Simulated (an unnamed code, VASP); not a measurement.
Two plane-wave programs on NaCl

```xyz
2
Lattice="0.0000 2.9450 2.6052 2.9450 0.0000 2.6052 2.9450 2.9450 0.0000" Properties=species:S:1:pos:R:3 pbc="T T T"
Na    0.0000    0.0000    0.0000
Cl    2.9450    2.9450    2.6052
```

Change from the starting cell: strain +0.040 along x and y, -0.080 along z, atoms carried along.

Alike in both runs: task single point; functional PBEsol; k mesh 8 × 8 × 8; occupations gaussian, width 0.05 eV; no spin polarisation.

|  | VASP | unnamed code |
| --- | --- | --- |
| version | VASP 6.6.1 | unnamed code |
| potentials or method | VASP PAW PBE potentials, release 64 (Na_pv, Cl) | scalar-relativistic, plane waves, PAW |
| plane-wave cutoff (eV) | 520 | 420 |
| valence electrons in the cell | 14 | 16 |

|  | VASP | unnamed code | unnamed code less VASP |
| --- | --- | --- | --- |
| gap on the k mesh at the Fermi level (eV) | 4.88 | 4.88 | +0.004 |
| least direct gap on the mesh (eV) | 4.88 | 4.88 | +0.004 |
| pressure (GPa) | 0.4 | 0.3 | -0.03 |
| traceless stress, the component that is largest in VASP (GPa) | 4.13 | 4.05 | -0.076 |

VASP's potentials were made for PBE, not for PBEsol. VASP's potentials hold 14 valence electrons a cell and the unnamed code's 16, so a difference there can come from the potentials and not from the codes.

Cost of the runs:

- unnamed code: 2 s of wall time on 1 thread (processor not recorded), started by `dft run input.yaml --threads 1 --pin off --max-ram 1228MiB --backend cpu --events-out ev --progress --plain --runs-dir out`.

Each run was timed once on a host shared with other jobs, which can slow it. A run may also have computed things that aren't shown. The unnamed code was a development build.
